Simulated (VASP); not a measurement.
# MgSe (F-43m) in VASP: a series of runs

The runs below take MgSe through single point, with PBE.

All numbers are computed with VASP 6.6.1; they aren't measurements. Logs are shortened: lines on timing, memory, paths and dates and some standing lists are left out, and cuts for length are marked.

## Step 1: The cell of the first run

The structure is cubic, space group F-43m (No. 216). Conventional cell: a = 5.988 Å, b = 5.988 Å, c = 5.988 Å, α = 90.00°, β = 90.00°, γ = 90.00°. Within 3.4 Å of Mg (site symmetry -43m) lie 4 Se at 2.59 Å. Se (site symmetry -43m) has 4 Mg at 2.59 Å within 3.4 Å.

## Step 2: Single point, PBE

The input, INCAR:

```
PREC = Accurate ; ENCUT = 600
EDIFF = 1E-6 ; ISMEAR = 0
SIGMA = 0.1 ; LREAL = False
LASPH = True ; NELM = 120
ALGO = Normal ; ISIF = 2
LWAVE = False ; LCHARG = False
GGA = PE ; NBANDS = 11
GGA_COMPAT = False
```

The input, KPOINTS:

```
regular mesh
0
Gamma
  6 6 6
```

The input, POSCAR:

```
MgSe
1.0
    0.0000000000      2.9941274553      2.9941274553
    2.9941274553      0.0000000000      2.9941274553
    2.9941274553      2.9941274553      0.0000000000
Mg Se
1 1
Direct
    0.0000000000      0.0000000000      0.0000000000
    0.7500000000      0.7500000000      0.7500000000
```

Potentials or basis: VASP PAW PBE potentials, release 64 (Mg, Se).

Run with:

```
cat potpaw_PBE.64/Mg/POTCAR potpaw_PBE.64/Se/POTCAR > POTCAR
mpirun -np 1 vasp_std > vasp.out
```

OUTCAR:

```text
PREC = Accurate
   ENCUT = 600
   EDIFF = 1E-6
   ISMEAR = 0
   LREAL = False
   LASPH = True
   NELM = 120
   ISIF = 2
   GGA = PE

 ion  position               nearest neighbor table
   1  0.000  0.000  0.000-   2 2.59   2 2.59   2 2.59   2 2.59
   2  0.750  0.750  0.750-   1 2.59   1 2.59   1 2.59   1 2.59

  LATTYP: Found a face centered cubic cell.
 ALAT       =     5.9882549106

  Lattice vectors:

 A1 = (   0.0000000000,   2.9941274553,   2.9941274553)
 A2 = (   2.9941274553,   0.0000000000,   2.9941274553)
 A3 = (   2.9941274553,   2.9941274553,   0.0000000000)

Analysis of symmetry for initial positions (statically):
=====================================================================
 Subroutine PRICEL returns:
 Original cell was already a primitive cell.

 Routine SETGRP: Setting up the symmetry group for a
 face centered cubic supercell.

 Subroutine GETGRP returns: Found 24 space group operations
 (whereof 24 operations were pure point group operations)
 out of a pool of 48 trial point group operations.

The static configuration has the point symmetry T_d .

Analysis of symmetry for dynamics (positions and initial velocities):
=====================================================================
 Subroutine PRICEL returns:
 Original cell was already a primitive cell.

 Routine SETGRP: Setting up the symmetry group for a
 face centered cubic supercell.

 Subroutine GETGRP returns: Found 24 space group operations
 (whereof 24 operations were pure point group operations)
 out of a pool of 48 trial point group operations.

The dynamic configuration has the point symmetry T_d .

 Subroutine INISYM returns: Found 24 space group operations
 (whereof 24 operations are pure point group operations),
 and found     1 'primitive' translations

----------------------------------------------------------------------------------------

                                     Primitive cell

  volume of cell :      53.6835

  direct lattice vectors                    reciprocal lattice vectors
     0.000000000  2.994127455  2.994127455    -0.166993559  0.166993559  0.166993559
     2.994127455  0.000000000  2.994127455     0.166993559 -0.166993559  0.166993559
     2.994127455  2.994127455  0.000000000     0.166993559  0.166993559 -0.166993559

  length of vectors
     4.234335655  4.234335655  4.234335655     0.289241329  0.289241329  0.289241329

  position of ions in fractional coordinates (direct lattice)
     0.000000000  0.000000000  0.000000000
     0.750000000  0.750000000  0.750000000

  ion indices of the primitive-cell ions
   primitive index   ion index
                 1           1
                 2           2

----------------------------------------------------------------------------------------

 KPOINTS: regular mesh

Automatic generation of k-mesh.
 Grid dimensions read from file:
 generate k-points for:    6    6    6

 Generating k-lattice:

  Cartesian coordinates                     Fractional coordinates (reciprocal lattice)
    -0.027832260  0.027832260  0.027832260     0.166666667  0.000000000  0.000000000
     0.027832260 -0.027832260  0.027832260     0.000000000  0.166666667  0.000000000
     0.027832260  0.027832260 -0.027832260     0.000000000  0.000000000  0.166666667

  Length of vectors
     0.048206888  0.048206888  0.048206888

  Shift w.r.t. Gamma in fractional coordinates (k-lattice)
     0.000000000  0.000000000  0.000000000

 Subroutine IBZKPT returns following result:
 ===========================================

 Found     16 irreducible k-points:

 Following reciprocal coordinates:
            Coordinates               Weight
  0.000000  0.000000  0.000000      1.000000
  0.166667  0.000000  0.000000      8.000000
  0.333333  0.000000  0.000000      8.000000
  0.500000  0.000000  0.000000      4.000000
  0.166667  0.166667  0.000000      6.000000
  0.333333  0.166667  0.000000     24.000000
[... 8 lines left out ...]
 -0.333333  0.333333  0.166667     24.000000
 -0.333333  0.500000  0.166667     12.000000
   k-points           NKPTS =     16   k-points in BZ     NKDIM =     16   number of bands    NBANDS=     11
   number of dos      NEDOS =    301   number of ions     NIONS =      2
   total plane-waves  NPLWV =  46656
   dimension x,y,z NGX =    36 NGY =   36 NGZ =   36
   dimension x,y,z NGXF=    72 NGYF=   72 NGZF=   72
   ions per type =               1   1
   NGX,Y,Z   is equivalent  to a cutoff of  14.13, 14.13, 14.13 a.u.
   NGXF,Y,Z  is equivalent  to a cutoff of  28.27, 28.27, 28.27 a.u.
 SYSTEM =  unknown system
   PREC   = accura    normal or accurate (medium, high low for compatibility)
   ISTART =      0    job   : 0-new  1-cont  2-samecut
   ICHARG =      2    charge: 1-file 2-atom 10-const
   ISPIN  =      1    spin polarized calculation?
   LNONCOLLINEAR =      F non collinear calculations
   LSORBIT =      F    spin-orbit coupling
   LASPH  =      T    aspherical Exc in radial PAW
   ENCUT  =  600.0 eV  44.10 Ry    6.64 a.u.   8.46  8.46  8.46*2*pi/ulx,y,z
   NELM   =    120;   NELMIN=  2; NELMDL= -5     # of ELM steps
   EDIFF  = 0.1E-05   stopping-criterion for ELM
   LREAL  =      F    real-space projection
   EDIFFG = 0.1E-04   stopping-criterion for IOM
   NSW    =      0    number of steps for IOM
   IBRION =     -1    ionic relax: 0-MD 1-quasi-New 2-CG
   NFREE  =      0    steps in history (QN), initial steepest desc. (CG)
   ISIF   =      2    stress and relaxation
   ISYM   =      2    0-nonsym 1-usesym 2-fastsym
   POTIM  = 0.5000    time-step for ionic-motion
   TEBEG  =    0.0;   TEEND  =   0.0 temperature during run
   PSTRESS=    0.0 pullay stress
   NELECT =       8.0000    total number of electrons
   NUPDOWN=      -1.0000    fix difference up-down
   EMIN   =  10.00;   EMAX   =-10.00  energy-range for DOS
   EFERMI =   0.00;   METHOD = LEGACY
   ISMEAR =     0;   SIGMA  =   0.10  broadening in eV -4-tet -1-fermi 0-gaus
   EFERMI_NEDOS =   21; number of points for ismear=-14 and -15
   IALGO  =     38    algorithm
   IMIX   =      4    mixing-type and parameters
     AMIX     =   0.40;   BMIX     =  1.00
     AMIX_MAG =   1.60;   BMIX_MAG =  1.00
  volume/ion in A,a.u.               =      26.84       181.14
  Fermi-wavevector in a.u.,A,eV,Ry     =   0.867943  1.640174 10.249610  0.753325
  Thomas-Fermi vector in A             =   1.986550
   LORBIT       =      0    0 simple, 1 ext, 2 COOP (PROOUT), +10 PAW based schemes
   GGA     = PE    functional components
   LHFCALC =     F    Hartree Fock is set to
   AEXX    =    0.0000 exact exchange contribution
   IVDW    =     0    specifies the selected vdW correction
   LEPSILON=     F    determine dielectric tensor
   LRPA    =     F    only Hartree local field effects (RPA)
 non-spin polarized calculation
 Gauss-broadening in eV      SIGMA  =   0.10
  energy-cutoff  :      600.00
  volume of cell :       53.68
 maximum number of plane-waves:      1820
 NGX is ok and might be reduce to    36
   NGX = 17   NGY = 17   NGZ = 17

 number of electron       8.0000000 magnetization

 Free energy of the ion-electron system (eV)
  ---------------------------------------------------
  ext. energy  EPLUGINS =         0.00000000
  ---------------------------------------------------
  free energy    TOTEN  =        -7.51902908 eV

  energy without entropy =       -7.51902908  energy(sigma->0) =       -7.51902908

 E-fermi :   1.0361     XC(G=0):  -8.1037

 val. band max:        0.5497721950   @ k =   0.0000   0.0000   0.0000
 cond. band min:       3.0997985978   @ k =   0.0000   0.0000   0.0000
 fundamental gap:      2.5500264028
 Fermi energy:         1.0361439449

 k-point     1 :       0.0000    0.0000    0.0000
  band No.  band energies     occupation
      1     -10.9868      2.00000
      2       0.5498      2.00000
      3       0.5498      2.00000
      4       0.5498      2.00000
      5       3.0998      0.00000
      6       7.6101      0.00000
      7       7.6101      0.00000
      8       7.6101      0.00000
      9      10.7843      0.00000
     10      10.7843      0.00000
     11      12.0735      0.00000

 k-point     2 :       0.1667    0.0000    0.0000
  band No.  band energies     occupation
      1     -10.8667      2.00000
      2      -0.6080      2.00000
      3       0.4508      2.00000
      4       0.4508      2.00000
      5       4.1728      0.00000
      6       7.4086      0.00000
      7       7.8607      0.00000
      8       7.8607      0.00000
      9      10.1067      0.00000
     10      10.1067      0.00000
     11      11.8539      0.00000

 k-point     3 :       0.3333    0.0000    0.0000
  band No.  band energies     occupation
      1     -10.6033      2.00000
      2      -2.0170      2.00000
      3       0.2728      2.00000
      4       0.2728      2.00000
      5       4.7547      0.00000
      6       7.6944      0.00000
      7       7.6944      0.00000
      8       8.1427      0.00000
      9      10.9328      0.00000
     10      10.9328      0.00000
     11      11.2005      0.00000

 k-point     4 :       0.5000    0.0000    0.0000
  band No.  band energies     occupation
      1     -10.4572      2.00000
      2      -2.5807      2.00000
      3       0.1920      2.00000
      4       0.1920      2.00000
      5       4.7044      0.00000
      6       7.4514      0.00000
      7       7.4514      0.00000
      8       8.6485      0.00000
      9      11.9775      0.00000
     10      13.2402      0.00000
     11      13.2402      0.00000

 k-point     5 :       0.1667    0.1667    0.0000
  band No.  band energies     occupation
      1     -10.8268      2.00000
      2      -0.6029      2.00000
      3       0.2293      2.00000
      4       0.2293      2.00000
      5       4.5849      0.00000
      6       6.7026      0.00000
      7       8.3567      0.00000
      8       8.3567      0.00000
      9       8.6973      0.00000
     10      11.2244      0.00000
     11      13.6677      0.00000
[... 99 lines left out ...]
 k-point    13 :       0.5000    0.5000    0.0000
  band No.  band energies     occupation
      1     -10.2845      2.00000
      2      -2.3239      2.00000
      3      -0.5289      2.00000
      4      -0.5289      2.00000
      5       4.0064      0.00000
      6       5.4108      0.00000
      7      11.0716      0.00000
      8      11.6681      0.00000
      9      11.6681      0.00000
     10      13.9956      0.00000
     11      13.9956      0.00000

 k-point    14 :       0.5000    0.3333    0.1667
  band No.  band energies     occupation
      1     -10.4242      2.00000
      2      -1.9648      2.00000
      3      -0.8049      2.00000
      4      -0.1831      2.00000
      5       5.7407      0.00000
      6       6.6691      0.00000
      7       7.3496      0.00000
      8       9.6258      0.00000
      9      10.3772      0.00000
     10      12.6982      0.00000
     11      14.1160      0.00000

 k-point    15 :      -0.3333    0.3333    0.1667
  band No.  band energies     occupation
      1     -10.3254      2.00000
      2      -2.0641      2.00000
      3      -1.1484      2.00000
      4      -0.3843      2.00000
      5       5.8743      0.00000
      6       6.7097      0.00000
      7       8.2719      0.00000
      8       9.1456      0.00000
      9      10.5029      0.00000
     10      12.5456      0.00000
     11      14.0070      0.00000

 k-point    16 :      -0.3333    0.5000    0.1667
  band No.  band energies     occupation
      1     -10.2804      2.00000
      2      -2.0497      2.00000
      3      -1.0339      2.00000
      4      -0.7414      2.00000
      5       5.1198      0.00000
      6       6.6099      0.00000
      7       8.9184      0.00000
      8       9.3046      0.00000
      9      11.8288      0.00000
     10      13.3615      0.00000
     11      13.8975      0.00000

------------------------ aborting loop because EDIFF is reached ----------------------------------------

  FORCE on cell =-STRESS in cart. coord.  units (eV):
  Direction    XX          YY          ZZ          XY          YZ          ZX
  --------------------------------------------------------------------------------------
  -------------------------------------------------------------------------------------
  Total        0.0378697      0.0378697      0.0378697     -0.0000000     -0.0000000      0.0000000
  in kB        1.1302176      1.1302176      1.1302176     -0.0000000     -0.0000000      0.0000000
  external PRESSURE =       1.1302176 kB  Pullay stress =       0.0000000 kB

 VOLUME and BASIS-vectors are now :
 -----------------------------------------------------------------------------
  energy-cutoff  :      600.00
  volume of cell :       53.68
      direct lattice vectors                 reciprocal lattice vectors
     0.000000000  2.994127455  2.994127455    -0.166993559  0.166993559  0.166993559
     2.994127455  0.000000000  2.994127455     0.166993559 -0.166993559  0.166993559
     2.994127455  2.994127455  0.000000000     0.166993559  0.166993559 -0.166993559

 POSITION                                       TOTAL-FORCE (eV/Angst)
 -----------------------------------------------------------------------------------
      0.00000      0.00000      0.00000        -0.000000     -0.000000      0.000000
      4.49119      4.49119      4.49119         0.000000      0.000000     -0.000000
 -----------------------------------------------------------------------------------
    total drift:                               -0.000000     -0.000000     -0.000000

  FREE ENERGIE OF THE ION-ELECTRON SYSTEM (eV)
  ---------------------------------------------------
  free  energy   TOTEN  =        -7.5190290847 eV

  energy  without entropy=       -7.5190290847  energy(sigma->0) =       -7.51902908
```

It took 14 s on 1 thread of Intel Xeon 6975P-C (Granite Rapids), shared host; peak memory 0.2 GiB.

Results:

| Quantity | Value |
| --- | --- |
| Free energy | -7.5190 eV |
| Pressure | 0.1 GPa |
| Band gap on the k mesh | 2.55 eV, direct |

## Step 3: Single point, PBE

This run uses another cell than the first one, of 26.93 Å³/atom, 1.003 times its volume.

The input, INCAR:

```
  ALGO = Normal
  EDIFF = 1E-6
  ENCUT = 600
  GGA = PE
  GGA_COMPAT = False
  ISIF = 2
  ISMEAR = 0
  LASPH = True
  LCHARG = False
  LREAL = False
  LWAVE = False
  NBANDS = 11
  NELM = 120
  PREC = Accurate
  SIGMA = 0.02
```

The input, KPOINTS:

```
k-points
0
Gamma
  8 8 8
```

The input, POSCAR:

```
MgSe
1.0
    0.0000000000      2.9974141124      2.9974141124
    2.9974141124      0.0000000000      2.9974141124
    2.9974141124      2.9974141124      0.0000000000
Mg Se
1 1
Direct
    0.0000000000      0.0000000000      0.0000000000
    0.7500000000      0.7500000000      0.7500000000
```

Potentials or basis: VASP PAW PBE potentials, release 64 (Mg, Se).

Run with:

```
cat potpaw_PBE.64/Mg/POTCAR potpaw_PBE.64/Se/POTCAR > POTCAR
mpirun -np 1 vasp_std > vasp.out
```

OUTCAR:

```text
EDIFF = 1E-6
   ENCUT = 600
   GGA = PE
   ISIF = 2
   ISMEAR = 0
   LASPH = True
   LREAL = False
   NELM = 120
   PREC = Accurate

 ion  position               nearest neighbor table
   1  0.000  0.000  0.000-   2 2.60   2 2.60   2 2.60   2 2.60
   2  0.750  0.750  0.750-   1 2.60   1 2.60   1 2.60   1 2.60

  LATTYP: Found a face centered cubic cell.
 ALAT       =     5.9948282248

  Lattice vectors:

 A1 = (   0.0000000000,   2.9974141124,   2.9974141124)
 A2 = (   2.9974141124,   0.0000000000,   2.9974141124)
 A3 = (   2.9974141124,   2.9974141124,   0.0000000000)

Analysis of symmetry for initial positions (statically):
=====================================================================
 Subroutine PRICEL returns:
 Original cell was already a primitive cell.

 Routine SETGRP: Setting up the symmetry group for a
 face centered cubic supercell.

 Subroutine GETGRP returns: Found 24 space group operations
 (whereof 24 operations were pure point group operations)
 out of a pool of 48 trial point group operations.

The static configuration has the point symmetry T_d .

[... 172 lines left out ...]
      3       0.5300      2.00000
      4       0.5300      2.00000
      5       3.0664      0.00000
      6       7.5825      0.00000
      7       7.5825      0.00000
      8       7.5825      0.00000
      9      10.7570      0.00000
     10      10.7570      0.00000
     11      12.0319      0.00000
[... 309 lines left out ...]
 k-point    24 :      -0.3750    0.2500    0.1250
  band No.  band energies     occupation
      1     -10.3855      2.00000
      2      -2.2728      2.00000
      3      -0.8171      2.00000
      4      -0.1534      2.00000
      5       5.8877      0.00000
      6       6.3175      0.00000
      7       8.5023      0.00000
      8       8.7974      0.00000
      9      10.6617      0.00000
     10      12.3142      0.00000
     11      13.8261      0.00000

 [... further k-points ...]

------------------------ aborting loop because EDIFF is reached ----------------------------------------

  FORCE on cell =-STRESS in cart. coord.  units (eV):
  Direction    XX          YY          ZZ          XY          YZ          ZX
  --------------------------------------------------------------------------------------
  -------------------------------------------------------------------------------------
  Total       -0.0136584     -0.0136584     -0.0136584      0.0000000      0.0000000      0.0000000
  in kB       -0.4062939     -0.4062939     -0.4062939      0.0000000      0.0000000      0.0000000
  external PRESSURE =      -0.4062939 kB  Pullay stress =       0.0000000 kB

 VOLUME and BASIS-vectors are now :
 -----------------------------------------------------------------------------
  energy-cutoff  :      600.00
  volume of cell :       53.86
      direct lattice vectors                 reciprocal lattice vectors
     0.000000000  2.997414112  2.997414112    -0.166810451  0.166810451  0.166810451
     2.997414112  0.000000000  2.997414112     0.166810451 -0.166810451  0.166810451
     2.997414112  2.997414112  0.000000000     0.166810451  0.166810451 -0.166810451

 POSITION                                       TOTAL-FORCE (eV/Angst)
 -----------------------------------------------------------------------------------
      0.00000      0.00000      0.00000         0.000000      0.000000      0.000000
      4.49612      4.49612      4.49612        -0.000000     -0.000000     -0.000000
 -----------------------------------------------------------------------------------
    total drift:                               -0.000000     -0.000000     -0.000000

  FREE ENERGIE OF THE ION-ELECTRON SYSTEM (eV)
  ---------------------------------------------------
  free  energy   TOTEN  =        -7.5200038730 eV

  energy  without entropy=       -7.5200038730  energy(sigma->0) =       -7.52000387
```

It took 19 s on 1 thread of Intel Xeon Platinum 8375C at 2.90GHz (Ice Lake), shared host; peak memory 0.21 GiB.

Results:

```yaml
Free_energy: -7.5200 eV
Pressure: 0.0 GPa
Band_gap_on_the_k_mesh: 2.54 eV, direct
```

Levels at points of the mesh, in eV from the valence-band top:
```tsv
k point	band 1	band 2	band 3	band 4	band 5	band 6	band 7	band 8	band 9
(0.00, 0.00, 0.00)	-11.53	0.00	0.00	0.00	2.54	7.05	7.05	7.05	10.23
(0.50, 0.00, 0.00)	-11.00	-3.12	-0.36	-0.36	4.14	6.90	6.90	8.09	11.41
(0.50, 0.50, 0.00)	-10.83	-2.86	-1.07	-1.07	3.46	4.86	10.49	11.09	11.09
```
